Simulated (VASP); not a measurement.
Input of a VASP 6.6.1 run:

The input INCAR:

```
  ALGO = Normal
  EDIFF = 1E-8
  ENCUT = 600
  GGA = PS
  GGA_COMPAT = F
  IBRION = 6
  ISIF = 3
  ISMEAR = -1
  LASPH = T
  LCHARG = F
  LREAL = F
  LWAVE = F
  NELM = 120
  NFREE = 2
  NSW = 1
  POTIM = 0.015
  PREC = Accurate
  SIGMA = 0.08
```

The input KPOINTS:

```
k-points
0
Gamma
  18 18 18
```

Contents of POSCAR:

```
TaC
1.0
    0.0000000000      2.2179422090      2.2179422090
    2.2179422090      0.0000000000      2.2179422090
    2.2179422090      2.2179422090      0.0000000000
Ta C
1 1
Direct
    0.0000000000      0.0000000000      0.0000000000
    0.5000000000      0.5000000000      0.5000000000
```

Potentials or basis: VASP PAW PBE potentials, release 64 (Ta_pv, C).

Run with:

```bash
$ cat potpaw_PBE.64/Ta_pv/POTCAR potpaw_PBE.64/C/POTCAR > POTCAR
$ mpirun -np 1 vasp_std > vasp.out
```

(1) Predict the elastic constants C11, C12, C44.

(2) Predict the Voigt bulk modulus.

(3) Estimate the highest phonon frequency at Γ.

Answers

(1) 780, 138, 175 GPa.

(2) 352 GPa.

(3) 566 cm⁻¹.

Note on the elastic constants: the cell is under a pressure of 1.8 GPa, the mean of the first three numbers on OUTCAR's first "in kB" line. VASP's IBRION = 6 tables leave the pressure out of the nine constants of the upper-left block (C11, C12, …, C33). This is a convention, and it matters only for a stressed cell: the moduli and the test of stability need the slopes of stress against strain, which include it. So 1.8 GPa was added to those nine, and the others, such as C44, are unchanged. That makes C11 780 GPa in place of 779, and the Voigt bulk modulus 352 GPa in place of 351.

Caveat: the cell is under stress, which shifts elastic constants; the PAW data sets were made with another functional, which shifts forces and pressure a little.

Timing: a run of the PBEsol elastic-constant calculation behind this (2 atoms in its input) took 23 min on one MPI rank of Intel Xeon 6975P-C (Granite Rapids). The host was shared, so the time is rough.
